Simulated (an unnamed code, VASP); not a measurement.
## One calculation of MnF2, two programs

```
Mn F
1.0
     4.87340    0.00000    0.00000
     0.00000    4.87340    0.00000
     0.00000    0.00000    3.30990
Mn F
2 4
Direct
  0.00000 0.00000 0.00000
  0.50000 0.50000 0.50000
  0.30500 0.30500 0.00000
  0.19500 0.80500 0.50000
  0.69500 0.69500 0.00000
  0.80500 0.19500 0.50000
```

Alike in both runs: task single point; functional PBEsol; k mesh 4 × 4 × 6; occupations gaussian, width 0.05 eV; collinear spin; Hubbard terms Mn d U = 3.0 eV.

|  | VASP | unnamed code |
| --- | --- | --- |
| version | VASP 6.6.1 | unnamed code |
| potentials or method | VASP PAW PBE potentials, release 64 (Mn_pv, F) | scalar-relativistic, plane waves, PAW |
| plane-wave cutoff (eV) | 520 | 420 |
| valence electrons in the cell | 54 | 58 |

VASP gave:

| Quantity | Value |
| --- | --- |
| gap on the k mesh at the Fermi level (eV) | 1.94 |
| least direct gap on the mesh (eV) | 1.94 |
| pressure (GPa) | 0.4 |
| traceless stress, the component that is largest in VASP (GPa) | -0.14 |
| rms of the force components (eV/Å) | 0.005 |
| net moment per atom (μB) | 1.67 |
| size of the moment on the site where the two differ most (μB) | 4.66 |

Problem. Which values does the unnamed code return?

Solution. gap on the k mesh at the Fermi level (eV): 1.97; least direct gap on the mesh (eV): 1.97; pressure (GPa): 1.0; traceless stress, the component that is largest in VASP (GPa): -0.03; rms of the force components (eV/Å): 0.005; net moment per atom (μB): 1.67; size of the moment on the site where the two differ most (μB): 4.21.

VASP's potentials were made for PBE, not for PBEsol. Site moments also hang on the region over which each program counts them. The programs project onto different local orbitals, so the same U acts differently, and such runs can settle in different states. Atom by atom the forces differ by 0.000 eV/Å (rms over components). VASP's potentials hold 54 valence electrons a cell and the unnamed code's 58, so a difference there can come from the potentials and not from the codes.

Time and hardware:

- unnamed code: 3.9 s of wall time on 4 threads of an Arm Neoverse V2, started by `dft run input.yaml --threads 4 --pin off --max-ram 6144MiB --backend cpu --events-out ev --progress --plain --runs-dir out`.

Each time is that of a single run on a host shared with other jobs, which can slow it. A run may also have computed things that aren't shown. The unnamed code was a development build. These times show the scale of the cost.
